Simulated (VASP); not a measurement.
Here is a VASP 6.6.1 calculation.

Contents of INCAR:

```
SYSTEM = BO
  ALGO = Normal
  EDIFF = 1E-6
  ENCUT = 600
  GGA = PE
  GGA_COMPAT = .FALSE.
  ISIF = 2
  ISMEAR = 0
  LASPH = .TRUE.
  LCHARG = .TRUE.
  LELF = .TRUE.
  LREAL = .FALSE.
  LVHAR = .TRUE.
  LWAVE = .FALSE.
  NBANDS = 12
  NELM = 120
  PREC = Accurate
  SIGMA = 0.1
```

File KPOINTS:

```
k-points
0
G
  22 22 22
  0 0 0
```

The input POSCAR:

```
BO
1.0
    2.4036635974      0.0000000000      0.0000000000
    0.0000000000      2.4036635974      0.0000000000
    0.0000000000      0.0000000000      2.4036635974
B O
1 1
Direct
    0.0000000000      0.0000000000      0.0000000000
    0.5000000000      0.5000000000      0.5000000000
```

Potentials or basis: VASP PAW PBE potentials, release 64 (B, O).

Command:

```bash
$ cat potpaw_PBE.64/B/POTCAR potpaw_PBE.64/O/POTCAR > POTCAR
$ mpirun -np 1 vasp_std > vasp.out
```

**Question.** What does it give for the band gap on the k mesh?

**Answer.** Zero (an odd number of electrons rules out a gap without spin polarisation).

**Question.** Predict the pressure.

**Answer.** -0.4 GPa.

Caveat: an odd number of electrons without spin polarisation forces a metal; a magnetic or distorted state may lie lower.

Timing: the PBE single point behind this (2 atoms in its input) took 51 s on one MPI rank of Intel Xeon 8481C. The host was shared, so the time is rough.
